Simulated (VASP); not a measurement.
# Re (Im-3m) in VASP: a series of runs

Runs on Re. Level: PBE. Tasks: single point.

All numbers are computed with VASP 6.6.1; they aren't measurements. Logs are shortened: lines on timing, memory, paths and dates and some standing lists are left out, and cuts for length are marked.

## (1) The cell of the first run

Symmetry: Im-3m, No. 229, cubic system. Conventional cell: a = 3.051 Å, b = 3.051 Å, c = 3.051 Å, α = 90.00°, β = 90.00°, γ = 90.00°. Re (site symmetry m-3m) has 14 Re at 2.64 to 3.05 Å within 3.5 Å.

## (2) Single point, PBE (volume scaled by 0.9405)

File INCAR:

```
ALGO = Normal ; EDIFF = 1E-6
ENCUT = 520 ; GGA = PE
ISIF = 2 ; ISMEAR = -1
LASPH = True ; LCHARG = False
LREAL = False ; LWAVE = False
NBANDS = 10 ; NELM = 60
PREC = Accurate ; SIGMA = 0.05
```

File KPOINTS:

```
k-points
0
Gamma
  15 15 15
```

File POSCAR:

```
Re
1.0
   -1.5255105685      1.5255105685      1.5255105685
    1.5255105685     -1.5255105685      1.5255105685
    1.5255105685      1.5255105685     -1.5255105685
Re
1
Direct
    0.0000000000      0.0000000000      0.0000000000
```

Potentials or basis: VASP PAW PBE potentials, release 64 (Re).

Run with:

```bash
$ cat potpaw_PBE.64/Re/POTCAR > POTCAR
$ mpirun -np 1 vasp_std > vasp.out
```

OUTCAR:

```text
EDIFF = 1E-6
   ENCUT = 520
   GGA = PE
   ISIF = 2
   ISMEAR = -1
   LASPH = True
   LREAL = False
   NELM = 60
   PREC = Accurate

 ion  position               nearest neighbor table
   1  0.000  0.000  0.000-

  LATTYP: Found a body centered cubic cell.
 ALAT       =     3.0510211370

  Lattice vectors:

 A1 = (  -1.5255105685,   1.5255105685,   1.5255105685)
 A2 = (   1.5255105685,  -1.5255105685,   1.5255105685)
 A3 = (   1.5255105685,   1.5255105685,  -1.5255105685)

Analysis of symmetry for initial positions (statically):
=====================================================================
 Subroutine PRICEL returns:
 Original cell was already a primitive cell.

 Routine SETGRP: Setting up the symmetry group for a
 body centered cubic supercell.

 Subroutine GETGRP returns: Found 48 space group operations
 (whereof 48 operations were pure point group operations)
 out of a pool of 48 trial point group operations.

The static configuration has the point symmetry O_h .

Analysis of symmetry for dynamics (positions and initial velocities):
=====================================================================
 Subroutine PRICEL returns:
 Original cell was already a primitive cell.

 Routine SETGRP: Setting up the symmetry group for a
 body centered cubic supercell.

 Subroutine GETGRP returns: Found 48 space group operations
 (whereof 48 operations were pure point group operations)
 out of a pool of 48 trial point group operations.

The dynamic configuration has the point symmetry O_h .

 Subroutine INISYM returns: Found 48 space group operations
 (whereof 48 operations are pure point group operations),
 and found     1 'primitive' translations

----------------------------------------------------------------------------------------

                                     Primitive cell

  volume of cell :      14.2006

  direct lattice vectors                    reciprocal lattice vectors
    -1.525510569  1.525510569  1.525510569     0.000000000  0.327759119  0.327759119
     1.525510569 -1.525510569  1.525510569     0.327759119  0.000000000  0.327759119
     1.525510569  1.525510569 -1.525510569     0.327759119  0.327759119  0.000000000

  length of vectors
     2.642261812  2.642261812  2.642261812     0.463521391  0.463521391  0.463521391

  position of ions in fractional coordinates (direct lattice)
     0.000000000  0.000000000  0.000000000

  ion indices of the primitive-cell ions
   primitive index   ion index
                 1           1

----------------------------------------------------------------------------------------

 KPOINTS: k-points

Automatic generation of k-mesh.
 Grid dimensions read from file:
 generate k-points for:   15   15   15

 Generating k-lattice:

  Cartesian coordinates                     Fractional coordinates (reciprocal lattice)
     0.000000000  0.021850608  0.021850608     0.066666667  0.000000000  0.000000000
     0.021850608  0.000000000  0.021850608     0.000000000  0.066666667  0.000000000
     0.021850608  0.021850608  0.000000000     0.000000000  0.000000000  0.066666667

  Length of vectors
     0.030901426  0.030901426  0.030901426

  Shift w.r.t. Gamma in fractional coordinates (k-lattice)
     0.000000000  0.000000000  0.000000000

 Subroutine IBZKPT returns following result:
 ===========================================

 Found    120 irreducible k-points:

 Following reciprocal coordinates:
            Coordinates               Weight
  0.000000  0.000000  0.000000      1.000000
  0.066667  0.000000  0.000000     12.000000
  0.133333  0.000000  0.000000     12.000000
  0.200000  0.000000  0.000000     12.000000
  0.266667  0.000000  0.000000     12.000000
  0.333333  0.000000  0.000000     12.000000
[... 16 lines left out ...]
  0.333333  0.200000  0.000000     48.000000
  0.400000  0.200000  0.000000     24.000000
 [... further k-points ...]
   k-points           NKPTS =    120   k-points in BZ     NKDIM =    120   number of bands    NBANDS=     10
   number of dos      NEDOS =    301   number of ions     NIONS =      1
   total plane-waves  NPLWV =   8000
   dimension x,y,z NGX =    20 NGY =   20 NGZ =   20
   dimension x,y,z NGXF=    40 NGYF=   40 NGZF=   40
   ions per type =               1
   NGX,Y,Z   is equivalent  to a cutoff of  12.58, 12.58, 12.58 a.u.
   NGXF,Y,Z  is equivalent  to a cutoff of  25.17, 25.17, 25.17 a.u.
 SYSTEM =  unknown system
   PREC   = accura    normal or accurate (medium, high low for compatibility)
   ISTART =      0    job   : 0-new  1-cont  2-samecut
   ICHARG =      2    charge: 1-file 2-atom 10-const
   ISPIN  =      1    spin polarized calculation?
   LNONCOLLINEAR =      F non collinear calculations
   LSORBIT =      F    spin-orbit coupling
   LASPH  =      T    aspherical Exc in radial PAW
   ENCUT  =  520.0 eV  38.22 Ry    6.18 a.u.   4.91  4.91  4.91*2*pi/ulx,y,z
   NELM   =     60;   NELMIN=  2; NELMDL= -5     # of ELM steps
   EDIFF  = 0.1E-05   stopping-criterion for ELM
   LREAL  =      F    real-space projection
   EDIFFG = 0.1E-04   stopping-criterion for IOM
   NSW    =      0    number of steps for IOM
   IBRION =     -1    ionic relax: 0-MD 1-quasi-New 2-CG
   NFREE  =      0    steps in history (QN), initial steepest desc. (CG)
   ISIF   =      2    stress and relaxation
   ISYM   =      2    0-nonsym 1-usesym 2-fastsym
   POTIM  = 0.5000    time-step for ionic-motion
   TEBEG  =    0.0;   TEEND  =   0.0 temperature during run
   PSTRESS=    0.0 pullay stress
   NELECT =       7.0000    total number of electrons
   NUPDOWN=      -1.0000    fix difference up-down
   EMIN   =  10.00;   EMAX   =-10.00  energy-range for DOS
   EFERMI =   0.00;   METHOD = LEGACY
   ISMEAR =    -1;   SIGMA  =   0.05  broadening in eV -4-tet -1-fermi 0-gaus
   EFERMI_NEDOS =   21; number of points for ismear=-14 and -15
   IALGO  =     38    algorithm
   IMIX   =      4    mixing-type and parameters
     AMIX     =   0.40;   BMIX     =  1.00
     AMIX_MAG =   1.60;   BMIX_MAG =  1.00
  volume/ion in A,a.u.               =      14.20        95.83
  Fermi-wavevector in a.u.,A,eV,Ry     =   1.293220  2.443831 22.754615  1.672417
  Thomas-Fermi vector in A             =   2.424879
   LORBIT       =      0    0 simple, 1 ext, 2 COOP (PROOUT), +10 PAW based schemes
   GGA     = PE    functional components
   LHFCALC =     F    Hartree Fock is set to
   AEXX    =    0.0000 exact exchange contribution
   IVDW    =     0    specifies the selected vdW correction
   LEPSILON=     F    determine dielectric tensor
   LRPA    =     F    only Hartree local field effects (RPA)
 non-spin polarized calculation
  energy-cutoff  :      520.00
  volume of cell :       14.20
 maximum number of plane-waves:       394
   NGX =  9   NGY =  9   NGZ =  9

 number of electron       7.0000000 magnetization

 Free energy of the ion-electron system (eV)
  ---------------------------------------------------
  ext. energy  EPLUGINS =         0.00000000
  ---------------------------------------------------
  free energy    TOTEN  =       -12.03778852 eV

  energy without entropy =      -12.02680342  energy(sigma->0) =      -12.03229597

 E-fermi :   9.2997     XC(G=0): -13.9298

 val. band max:        9.2684173825   @ k =  -0.4000   0.4000   0.3333
 cond. band min:       9.2997516459   @ k =  -0.2667   0.2667   0.2000
 fundamental gap:      0.0313342634
 Fermi energy:         9.2996635937

 k-point     1 :       0.0000    0.0000    0.0000
  band No.  band energies     occupation
      1      -1.7723      2.00000
      2       6.4451      2.00000
      3       6.4451      2.00000
      4       6.4451      2.00000
      5      10.0962      0.00000
      6      10.0962      0.00000
      7      24.9168      0.00000
      8      24.9168      0.00000
      9      24.9168      0.00000
     10      37.5871      0.00000

 k-point     2 :       0.0667    0.0000    0.0000
  band No.  band energies     occupation
      1      -1.5444      2.00000
      2       6.3146      2.00000
      3       6.4231      2.00000
      4       6.6672      2.00000
      5       9.8984      0.00001
      6      10.1019      0.00000
      7      25.0981      0.00000
      8      25.3007      0.00000
      9      25.4255      0.00000
     10      35.7025      0.00000

 k-point     3 :       0.1333    0.0000    0.0000
  band No.  band energies     occupation
      1      -0.8986      2.00000
      2       5.9639      2.00000
      3       6.3118      2.00000
      4       7.3221      2.00000
      5       9.5253      0.02171
      6      10.1309      0.00000
      7      25.4822      0.00000
      8      26.4066      0.00000
      9      26.5885      0.00000
     10      33.3627      0.00000

 k-point     4 :       0.2000    0.0000    0.0000
  band No.  band energies     occupation
      1       0.0303      2.00000
      2       5.4887      2.00000
      3       6.0926      2.00000
      4       8.3737      2.00000
      5       9.3624      0.44410
      6      10.2093      0.00000
      7      25.4837      0.00000
      8      27.1594      0.00000
      9      28.1219      0.00000
     10      32.1939      0.00000
[... 222 lines left out ...]
 k-point    22 :       0.2667    0.2000    0.0000
  band No.  band energies     occupation
      1       2.7070      2.00000
      2       4.5421      2.00000
      3       5.7679      2.00000
      4       9.5473      0.01403
      5      10.9971      0.00000
      6      14.3156      0.00000
      7      21.1153      0.00000
      8      24.4238      0.00000
      9      26.6208      0.00000
     10      31.0629      0.00000

 k-point    23 :       0.3333    0.2000    0.0000
  band No.  band energies     occupation
      1       2.7143      2.00000
      2       4.4422      2.00000
      3       6.4255      2.00000
      4       9.8407      0.00004
      5      11.1768      0.00000
      6      15.9911      0.00000
      7      19.2888      0.00000
      8      23.1672      0.00000
      9      26.0998      0.00000
     10      32.3643      0.00000

 k-point    24 :       0.4000    0.2000    0.0000
  band No.  band energies     occupation
      1       2.6777      2.00000
      2       4.4143      2.00000
      3       6.7289      2.00000
      4       9.8970      0.00001
      5      11.3844      0.00000
      6      16.8230      0.00000
      7      18.3899      0.00000
      8      22.6144      0.00000
      9      25.9401      0.00000
     10      33.1377      0.00000

 [... further k-points ...]
[... 5 lines left out ...]
  --------------------------------------------------------------------------------------
  -------------------------------------------------------------------------------------
  Total        2.1963363      2.1963363      2.1963363      0.0000000      0.0000000      0.0000000
  in kB      247.8014128    247.8014128    247.8014128      0.0000000      0.0000000      0.0000000
  external PRESSURE =     247.8014128 kB  Pullay stress =       0.0000000 kB

 VOLUME and BASIS-vectors are now :
 -----------------------------------------------------------------------------
  energy-cutoff  :      520.00
  volume of cell :       14.20
      direct lattice vectors                 reciprocal lattice vectors
    -1.525510569  1.525510569  1.525510569     0.000000000  0.327759119  0.327759119
     1.525510569 -1.525510569  1.525510569     0.327759119  0.000000000  0.327759119
     1.525510569  1.525510569 -1.525510569     0.327759119  0.327759119  0.000000000

 POSITION                                       TOTAL-FORCE (eV/Angst)
 -----------------------------------------------------------------------------------
      0.00000      0.00000      0.00000        -0.000000      0.000000     -0.000000
 -----------------------------------------------------------------------------------
    total drift:                                0.000000      0.000000      0.000000

  FREE ENERGIE OF THE ION-ELECTRON SYSTEM (eV)
  ---------------------------------------------------
  free  energy   TOTEN  =       -12.0377885193 eV

  energy  without entropy=      -12.0268034215  energy(sigma->0) =      -12.03229597
```

Wall time 6.4 s (1 thread of Intel Xeon 6975P-C (Granite Rapids), shared host); peak memory 0.14 GiB.

Results:

```
Free energy : -12.0378 eV
Pressure    : 24.8 GPa
```

Levels at points of the mesh, in eV from the Fermi level:
| k point | band 1 | band 2 | band 3 | band 4 | band 5 | band 6 | band 7 |
| --- | --- | --- | --- | --- | --- | --- | --- |
| (0.00, 0.00, 0.00) | -11.07 | -2.85 | -2.85 | -2.85 | 0.80 | 0.80 | 15.62 |

Caveat: the cell differs from its parent crystal (volume scaled by 0.9405); spin-orbit coupling is left out, which moves the levels of the heavy elements.

## (3) Single point, PBE (volume scaled by 0.98)

File INCAR:

```
SYSTEM = Re
ALGO = Normal
EDIFF = 1E-6
ENCUT = 520
GGA = PE
ISIF = 2
ISMEAR = -1
LASPH = .TRUE.
LCHARG = .FALSE.
LREAL = .FALSE.
LWAVE = .FALSE.
NBANDS = 10
NELM = 80
PREC = Accurate
SIGMA = 0.05
```

File KPOINTS:

```
k-points
0
G
  15 15 15
  0 0 0
```

File POSCAR:

```
Re
1.0
   -1.5465749775      1.5465749775      1.5465749775
    1.5465749775     -1.5465749775      1.5465749775
    1.5465749775      1.5465749775     -1.5465749775
Re
1
Direct
    0.0000000000      0.0000000000      0.0000000000
```

Potentials or basis: VASP PAW PBE potentials, release 64 (Re).

Run with:

```bash
$ cat potpaw_PBE.64/Re/POTCAR > POTCAR
$ mpirun -np 1 vasp_std > vasp.out
```

Run time: 6.3 s. Hardware: 1 thread of Intel Xeon 6975P-C (Granite Rapids), shared host; peak memory 0.14 GiB.

Results (log left out):

```yaml
Free_energy: -12.0963 eV
Pressure: 7.1 GPa
```

Levels at points of the mesh, in eV from the Fermi level:
| k point | band 1 | band 2 | band 3 | band 4 | band 5 | band 6 | band 7 |
| --- | --- | --- | --- | --- | --- | --- | --- |
| (0.00, 0.00, 0.00) | -10.75 | -2.70 | -2.70 | -2.70 | 0.76 | 0.76 | 15.55 |

Caveat: the cell differs from its parent crystal (volume scaled by 0.98); spin-orbit coupling is left out, which moves the levels of the heavy elements.

## (4) Single point, PBE

This run uses another cell than the first one, of 15.10 Å³/atom, 1.063 times its volume.

File INCAR:

```
SYSTEM = Re
  ALGO = Normal
  EDIFF = 1E-6
  ENCUT = 520
  GGA = PE
  ISIF = 2
  ISMEAR = -1
  LASPH = .TRUE.
  LCHARG = .FALSE.
  LREAL = .FALSE.
  LWAVE = .FALSE.
  NBANDS = 10
  NELM = 80
  PREC = Accurate
  SIGMA = 0.05
```

KPOINTS is that of step 3.

File POSCAR:

```
Re
1.0
   -1.5570251254      1.5570251254      1.5570251254
    1.5570251254     -1.5570251254      1.5570251254
    1.5570251254      1.5570251254     -1.5570251254
Re
1
Direct
    0.0000000000      0.0000000000      0.0000000000
```

Potentials or basis: VASP PAW PBE potentials, release 64 (Re).

Run with:

```bash
$ cat potpaw_PBE.64/Re/POTCAR > POTCAR
$ mpirun -np 1 vasp_std > vasp.out
```

OUTCAR:

```text
SYSTEM = Re
   EDIFF = 1E-6
   ENCUT = 520
   GGA = PE
   ISIF = 2
   ISMEAR = -1
   LASPH = .TRUE.
   LREAL = .FALSE.
   NELM = 80
   PREC = Accurate

 ion  position               nearest neighbor table
   1  0.000  0.000  0.000-

  LATTYP: Found a body centered cubic cell.
 ALAT       =     3.1140502508

  Lattice vectors:

 A1 = (  -1.5570251254,   1.5570251254,   1.5570251254)
 A2 = (   1.5570251254,  -1.5570251254,   1.5570251254)
 A3 = (   1.5570251254,   1.5570251254,  -1.5570251254)

Analysis of symmetry for initial positions (statically):
=====================================================================
 Subroutine PRICEL returns:
 Original cell was already a primitive cell.

 Routine SETGRP: Setting up the symmetry group for a
 body centered cubic supercell.

 Subroutine GETGRP returns: Found 48 space group operations
 (whereof 48 operations were pure point group operations)
 out of a pool of 48 trial point group operations.

The static configuration has the point symmetry O_h .

Analysis of symmetry for dynamics (positions and initial velocities):
=====================================================================
[... 156 lines left out ...]

 val. band max:        8.4750604558   @ k =  -0.2667   0.2667   0.2000
 cond. band min:       8.5144181940   @ k =   0.2000   0.0667  -0.0000
 fundamental gap:      0.0393577382
 Fermi energy:         8.4788888614

 k-point     1 :       0.0000    0.0000    0.0000
  band No.  band energies     occupation
      1      -2.1088      2.00000
      2       5.8447      2.00000
      3       5.8447      2.00000
      4       5.8447      2.00000
      5       9.2233      0.00000
      6       9.2233      0.00000
      7      23.9886      0.00000
      8      23.9886      0.00000
      9      23.9886      0.00000
     10      35.7756      0.00000
[... 287 lines left out ...]
 k-point    24 :       0.4000    0.2000   -0.0000
  band No.  band energies     occupation
      1       2.3143      2.00000
      2       3.9634      2.00000
      3       6.0332      2.00000
      4       9.0190      0.00004
      5      10.3538      0.00000
      6      15.4124      0.00000
      7      16.8345      0.00000
      8      21.1877      0.00000
      9      24.4146      0.00000
     10      31.6460      0.00000

 [... further k-points ...]
[... 5 lines left out ...]
  --------------------------------------------------------------------------------------
  -------------------------------------------------------------------------------------
  Total       -0.0475335     -0.0475335     -0.0475335      0.0000000      0.0000000      0.0000000
  in kB       -5.0438695     -5.0438695     -5.0438695      0.0000000      0.0000000      0.0000000
  external PRESSURE =      -5.0438695 kB  Pullay stress =       0.0000000 kB

 VOLUME and BASIS-vectors are now :
 -----------------------------------------------------------------------------
  energy-cutoff  :      520.00
  volume of cell :       15.10
      direct lattice vectors                 reciprocal lattice vectors
    -1.557025125  1.557025125  1.557025125     0.000000000  0.321125197  0.321125197
     1.557025125 -1.557025125  1.557025125     0.321125197  0.000000000  0.321125197
     1.557025125  1.557025125 -1.557025125     0.321125197  0.321125197  0.000000000

 POSITION                                       TOTAL-FORCE (eV/Angst)
 -----------------------------------------------------------------------------------
      0.00000      0.00000      0.00000         0.000000     -0.000000      0.000000
 -----------------------------------------------------------------------------------
    total drift:                                0.000000      0.000000      0.000000

  FREE ENERGIE OF THE ION-ELECTRON SYSTEM (eV)
  ---------------------------------------------------
  free  energy   TOTEN  =       -12.1025417215 eV

  energy  without entropy=      -12.0905873531  energy(sigma->0) =      -12.09656454
```

OSZICAR:

```text
N       E                     dE             d eps       ncg     rms          rms(c)
DAV:   1     0.554426825777E+01    0.55443E+01   -0.34459E+03  3808   0.777E+02
DAV:   2    -0.124201965134E+02   -0.17964E+02   -0.16650E+02  3684   0.163E+02
DAV:   3    -0.128070427816E+02   -0.38685E+00   -0.37991E+00  3926   0.401E+01
DAV:   4    -0.128093097524E+02   -0.22670E-02   -0.22624E-02  3864   0.147E+00
DAV:   5    -0.128093163756E+02   -0.66232E-05   -0.66244E-05  3424   0.338E-02    0.290E+01
DAV:   6    -0.122849686627E+02    0.52435E+00   -0.46253E-01  3804   0.177E+01    0.118E+01
DAV:   7    -0.121085973374E+02    0.17637E+00   -0.35188E-01  3814   0.148E+01    0.819E-01
DAV:   8    -0.121027437191E+02    0.58536E-02   -0.36379E-03  3594   0.519E-01    0.145E-01
DAV:   9    -0.121025328504E+02    0.21087E-03   -0.26663E-04  3720   0.147E-01    0.207E-02
DAV:  10    -0.121025418712E+02   -0.90207E-05   -0.10812E-05  3670   0.215E-02    0.240E-03
DAV:  11    -0.121025417215E+02    0.14967E-06   -0.76353E-08  1736   0.696E-03
   1 F= -.12102542E+02 E0= -.12096565E+02  d E =-.119544E-01
```

Run time: 6.2 s. Hardware: 1 thread of Intel Xeon 6975P-C (Granite Rapids), shared host; peak memory 0.14 GiB.

What came out:

```yaml
Free_energy: -12.1025 eV
Pressure: -0.5 GPa
```

Caveat: spin-orbit coupling is left out, which moves the levels of the heavy elements.

## (5) Summary

```tsv
cell	gap on the mesh (eV)	pressure (GPa)
a = 2.642 Å, angles 109.5°, 1 atom	none	24.8
a = 2.679 Å, angles 109.5°, 1 atom	none	7.1
a = 2.697 Å, angles 109.5°, 1 atom	none	-0.5
```

Alike in all rows: task single point; level PBE; potentials or basis VASP PAW PBE potentials, release 64 (Re); no spin polarisation; k mesh 15 × 15 × 15; cutoff (eV) 520; smearing fermi-dirac 0.05 eV.

Caveats: spin-orbit coupling is left out, which moves the levels of the heavy elements.

Total energies depend on the potentials used, so only differences within one code and one set of settings carry meaning.
